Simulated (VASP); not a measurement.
# P in VASP: single point with PBE

Aim: the single point of P with PBE.

All numbers are computed with VASP 6.6.1; they aren't measurements. Logs are shortened: lines on timing, memory, paths and dates and some standing lists are left out, and cuts for length are marked.

## (1) The cell of the first run

The cell holds a slab with vacuum, 2 atoms: a = 3.884 Å, b = 3.884 Å, c = 23.800 Å, α = 90.00°, β = 90.00°, γ = 120.00°.

## (2) Single point, PBE

File INCAR:

```
SYSTEM = P
PREC = Accurate
ENCUT = 400
EDIFF = 1E-6
ISMEAR = 0
SIGMA = 0.1
LREAL = .False.
LASPH = .True.
NELM = 120
ALGO = Normal
ISIF = 2
LWAVE = .False.
LCHARG = .False.
LDIPOL = .True.
IDIPOL = 3
DIPOL = 0.5 0.5 0.462
GGA = PE
NBANDS = 12
GGA_COMPAT = .False.
NELMDL = -8
```

File KPOINTS:

```
Automatic mesh
0
Gamma
  12 12 1
  0 0 0
```

File POSCAR:

```
P
1.0
    3.8839414348      0.0000000000      0.0000000000
   -1.9419707174      3.3635919494      0.0000000000
    0.0000000000      0.0000000000     23.8000000000
P
2
Direct
    0.3333333333      0.6666666667      0.4621848740
    0.6666666667      0.3333333333      0.4621848740
```

Potentials or basis: VASP PAW PBE potentials, release 64 (P).

Command:

```bash
$ cat potpaw_PBE.64/P/POTCAR > POTCAR
$ mpirun -np 1 vasp_std > vasp.out
```

OUTCAR:

```text
SYSTEM = P
   PREC = Accurate
   ENCUT = 400
   EDIFF = 1E-6
   ISMEAR = 0
   LREAL = .False.
   LASPH = .True.
   NELM = 120
   ISIF = 2
   GGA = PE
   NELMDL = -8

 ion  position               nearest neighbor table
   1  0.333  0.667  0.462-   2 2.24   2 2.24   2 2.24
   2  0.667  0.333  0.462-   1 2.24   1 2.24   1 2.24

  LATTYP: Found a hexagonal cell.
 ALAT       =     3.8839414348
 C/A-ratio  =     6.1277957970

  Lattice vectors:

 A1 = (   3.8839414348,   0.0000000000,   0.0000000000)
 A2 = (  -1.9419707174,   3.3635919494,   0.0000000000)
 A3 = (   0.0000000000,   0.0000000000,  23.8000000000)

Analysis of symmetry for initial positions (statically):
=====================================================================
 Subroutine PRICEL returns:
 Original cell was already a primitive cell.

 Routine SETGRP: Setting up the symmetry group for a
 hexagonal supercell.

 Subroutine GETGRP returns: Found 24 space group operations
 (whereof 12 operations were pure point group operations)
 out of a pool of 24 trial point group operations.

The static configuration has the point symmetry C_6v.
 The point group associated with its full space group is D_6h.

Analysis of symmetry for dynamics (positions and initial velocities):
=====================================================================
 Subroutine PRICEL returns:
 Original cell was already a primitive cell.

 Routine SETGRP: Setting up the symmetry group for a
 hexagonal supercell.

 Subroutine GETGRP returns: Found 24 space group operations
 (whereof 12 operations were pure point group operations)
 out of a pool of 24 trial point group operations.

The dynamic configuration has the point symmetry C_6v.
 The point group associated with its full space group is D_6h.

 Subroutine INISYM returns: Found 24 space group operations
 (whereof 12 operations are pure point group operations),
 and found     1 'primitive' translations

----------------------------------------------------------------------------------------

                                     Primitive cell

  volume of cell :     310.9231

  direct lattice vectors                    reciprocal lattice vectors
     3.883941435  0.000000000  0.000000000     0.257470412  0.148650611  0.000000000
    -1.941970717  3.363591949  0.000000000     0.000000000  0.297301223  0.000000000
     0.000000000  0.000000000 23.800000000     0.000000000  0.000000000  0.042016807

  length of vectors
     3.883941435  3.883941435 23.800000000     0.297301223  0.297301223  0.042016807

  position of ions in fractional coordinates (direct lattice)
     0.333333333  0.666666667  0.462184874
     0.666666667  0.333333333  0.462184874

  ion indices of the primitive-cell ions
   primitive index   ion index
                 1           1
                 2           2

----------------------------------------------------------------------------------------

 KPOINTS: Automatic mesh

Automatic generation of k-mesh.
 Grid dimensions read from file:
 generate k-points for:   12   12    1

 Generating k-lattice:

  Cartesian coordinates                     Fractional coordinates (reciprocal lattice)
     0.021455868  0.012387551  0.000000000     0.083333333  0.000000000  0.000000000
     0.000000000  0.024775102  0.000000000     0.000000000  0.083333333  0.000000000
     0.000000000  0.000000000  0.042016807     0.000000000  0.000000000  1.000000000

  Length of vectors
     0.024775102  0.024775102  0.042016807

  Shift w.r.t. Gamma in fractional coordinates (k-lattice)
     0.000000000  0.000000000  0.000000000

 Subroutine IBZKPT returns following result:
 ===========================================

 Found     19 irreducible k-points:

 Following reciprocal coordinates:
            Coordinates               Weight
  0.000000  0.000000  0.000000      1.000000
  0.083333  0.000000  0.000000      6.000000
  0.166667  0.000000  0.000000      6.000000
  0.250000  0.000000  0.000000      6.000000
  0.333333  0.000000  0.000000      6.000000
  0.416667  0.000000  0.000000      6.000000
[... 11 lines left out ...]
  0.333333  0.250000  0.000000     12.000000
  0.333333  0.333333  0.000000      2.000000
   k-points           NKPTS =     19   k-points in BZ     NKDIM =     19   number of bands    NBANDS=     12
   number of dos      NEDOS =    301   number of ions     NIONS =      2
   total plane-waves  NPLWV = 125440
   dimension x,y,z NGX =    28 NGY =   28 NGZ =  160
   dimension x,y,z NGXF=    56 NGYF=   56 NGZF=  320
   ions per type =               2
   NGX,Y,Z   is equivalent  to a cutoff of  11.98, 11.98, 11.18 a.u.
   NGXF,Y,Z  is equivalent  to a cutoff of  23.97, 23.97, 22.35 a.u.
 SYSTEM =  P
   PREC   = accura    normal or accurate (medium, high low for compatibility)
   ISTART =      0    job   : 0-new  1-cont  2-samecut
   ICHARG =      2    charge: 1-file 2-atom 10-const
   ISPIN  =      1    spin polarized calculation?
   LNONCOLLINEAR =      F non collinear calculations
   LSORBIT =      F    spin-orbit coupling
   LASPH  =      T    aspherical Exc in radial PAW
   ENCUT  =  400.0 eV  29.40 Ry    5.42 a.u.   6.33  6.33 38.81*2*pi/ulx,y,z
   NELM   =    120;   NELMIN=  2; NELMDL= -8     # of ELM steps
   EDIFF  = 0.1E-05   stopping-criterion for ELM
   LREAL  =      F    real-space projection
   EDIFFG = 0.1E-04   stopping-criterion for IOM
   NSW    =      0    number of steps for IOM
   IBRION =     -1    ionic relax: 0-MD 1-quasi-New 2-CG
   NFREE  =      0    steps in history (QN), initial steepest desc. (CG)
   ISIF   =      2    stress and relaxation
   ISYM   =      2    0-nonsym 1-usesym 2-fastsym
   POTIM  = 0.5000    time-step for ionic-motion
   TEBEG  =    0.0;   TEEND  =   0.0 temperature during run
   PSTRESS=    0.0 pullay stress
   NELECT =      10.0000    total number of electrons
   NUPDOWN=      -1.0000    fix difference up-down
   EMIN   =  10.00;   EMAX   =-10.00  energy-range for DOS
   EFERMI =   0.00;   METHOD = LEGACY
   ISMEAR =     0;   SIGMA  =   0.10  broadening in eV -4-tet -1-fermi 0-gaus
   EFERMI_NEDOS =   21; number of points for ismear=-14 and -15
   IALGO  =     38    algorithm
   IMIX   =      4    mixing-type and parameters
     AMIX     =   0.40;   BMIX     =  1.00
     AMIX_MAG =   1.60;   BMIX_MAG =  1.00
  volume/ion in A,a.u.               =     155.46      1049.11
  Fermi-wavevector in a.u.,A,eV,Ry     =   0.520624  0.983836  3.687845  0.271049
  Thomas-Fermi vector in A             =   1.538565
   LORBIT       =      0    0 simple, 1 ext, 2 COOP (PROOUT), +10 PAW based schemes
   GGA     = PE    functional components
   LHFCALC =     F    Hartree Fock is set to
   AEXX    =    0.0000 exact exchange contribution
   IVDW    =     0    specifies the selected vdW correction
   LEPSILON=     F    determine dielectric tensor
   LRPA    =     F    only Hartree local field effects (RPA)
 non-spin polarized calculation
 Gauss-broadening in eV      SIGMA  =   0.10
  energy-cutoff  :      400.00
  volume of cell :      310.92
 maximum number of plane-waves:      5679
 NGX is ok and might be reduce to    28
   NGX = 13   NGY = 13   NGZ = 77

 dipolmoment           0.000000      0.000000     -0.000001 electrons x Angstroem

 number of electron      10.0000001 magnetization

 dipolmoment           0.000000      0.000000      0.000002 electrons x Angstroem

 Free energy of the ion-electron system (eV)
  ---------------------------------------------------
  ext. energy  EPLUGINS =         0.00000000
  ---------------------------------------------------
  free energy    TOTEN  =        -9.29103130 eV

  energy without entropy =       -9.28466934  energy(sigma->0) =       -9.28785032

 E-fermi :  -3.6581     XC(G=0):  -1.7437

 val. band max:       -3.6636645509   @ k =   0.1667   0.1667   0.0000
 cond. band min:      -3.5997572713   @ k =   0.4167   0.0000   0.0000
 fundamental gap:      0.0639072796
 Fermi energy:        -3.6581457369

 k-point     1 :       0.0000    0.0000    0.0000
  band No.  band energies     occupation
      1     -17.7294      2.00000
      2      -7.7248      2.00000
      3      -7.7248      2.00000
      4      -7.6135      2.00000
      5      -7.0134      2.00000
      6      -2.4124      0.00000
      7      -2.4124      0.00000
      8      -0.0562      0.00000
      9       0.0370      0.00000
     10       1.1461      0.00000
     11       1.4434      0.00000
     12       2.0763      0.00000

 k-point     2 :       0.0833    0.0000    0.0000
  band No.  band energies     occupation
      1     -17.6552      2.00000
      2      -8.8015      2.00000
      3      -7.8278      2.00000
      4      -7.5420      2.00000
      5      -5.9981      2.00000
      6      -2.4142      0.00000
      7      -2.1547      0.00000
      8      -0.2546      0.00000
      9       0.0334      0.00000
     10       1.2344      0.00000
     11       1.5355      0.00000
     12       2.1660      0.00000

 k-point     3 :       0.1667    0.0000    0.0000
  band No.  band energies     occupation
      1     -17.4347      2.00000
      2     -10.1294      2.00000
      3      -8.0783      2.00000
      4      -7.3296      2.00000
      5      -5.0235      2.00000
      6      -2.1703      0.00000
      7      -1.4424      0.00000
      8      -0.9747      0.00000
      9       0.2991      0.00000
     10       1.4975      0.00000
     11       1.8118      0.00000
     12       2.4332      0.00000
[... 211 lines left out ...]
 k-point    18 :       0.3333    0.2500    0.0000
  band No.  band energies     occupation
      1     -15.3494      2.00000
      2     -14.2103      2.00000
      3      -9.9161      2.00000
      4      -5.3533      2.00000
      5      -4.3115      2.00000
      6      -2.0261      0.00000
      7      -0.2442      0.00000
      8       1.2273      0.00000
      9       1.8308      0.00000
     10       3.4378      0.00000
     11       4.3639      0.00000
     12       4.5849      0.00000

 k-point    19 :       0.3333    0.3333    0.0000
  band No.  band energies     occupation
      1     -14.7891      2.00000
      2     -14.7891      2.00000
      3     -10.0735      2.00000
      4      -4.8383      2.00000
      5      -4.8383      2.00000
      6      -0.7711      0.00000
      7      -0.7711      0.00000
      8       1.0302      0.00000
      9       1.0352      0.00000
     10       4.0137      0.00000
     11       4.0137      0.00000
     12       5.1732      0.00000

------------------------ aborting loop because EDIFF is reached ----------------------------------------

 vacuum level on the upper side and lower side of the slab       (xc-potential included)        -0.012        -0.012

  FORCE on cell =-STRESS in cart. coord.  units (eV):
  Direction    XX          YY          ZZ          XY          YZ          ZX
  --------------------------------------------------------------------------------------
  -------------------------------------------------------------------------------------
  Total       -0.0805489     -0.0805489     -0.0027631      0.0000000      0.0000000      0.0000000
  in kB       -0.4150659     -0.4150659     -0.0142380      0.0000000      0.0000000      0.0000000
  external PRESSURE =      -0.2814566 kB  Pullay stress =       0.0000000 kB

 VOLUME and BASIS-vectors are now :
 -----------------------------------------------------------------------------
  energy-cutoff  :      400.00
  volume of cell :      310.92
      direct lattice vectors                 reciprocal lattice vectors
     3.883941435  0.000000000  0.000000000     0.257470412  0.148650611  0.000000000
    -1.941970717  3.363591949  0.000000000     0.000000000  0.297301223  0.000000000
     0.000000000  0.000000000 23.800000000     0.000000000  0.000000000  0.042016807

 POSITION                                       TOTAL-FORCE (eV/Angst)
 -----------------------------------------------------------------------------------
     -0.00000      2.24239     11.00000        -0.000000     -0.000000     -0.000000
      1.94197      1.12120     11.00000         0.000000      0.000000      0.000000
 -----------------------------------------------------------------------------------
    total drift:                                0.000000      0.000000      0.000019

  FREE ENERGIE OF THE ION-ELECTRON SYSTEM (eV)
  ---------------------------------------------------
  free  energy   TOTEN  =        -9.2910313040 eV

  energy  without entropy=       -9.2846693354  energy(sigma->0) =       -9.28785032

 vacuum level on the upper side and lower side of the slab         1.364         1.364
```

Run time: 2.7 min. Hardware: 1 thread of Intel Xeon 8481C, shared host; peak memory 0.33 GiB.

Results:

| Item | Value |
| --- | --- |
| Free energy | -9.2910 eV |
| Band gap on the k mesh | zero (bands 5 and 6 overlap by 0.65 eV) |

The gap in the log of VASP goes by the Fermi energy; the results here count the filled bands.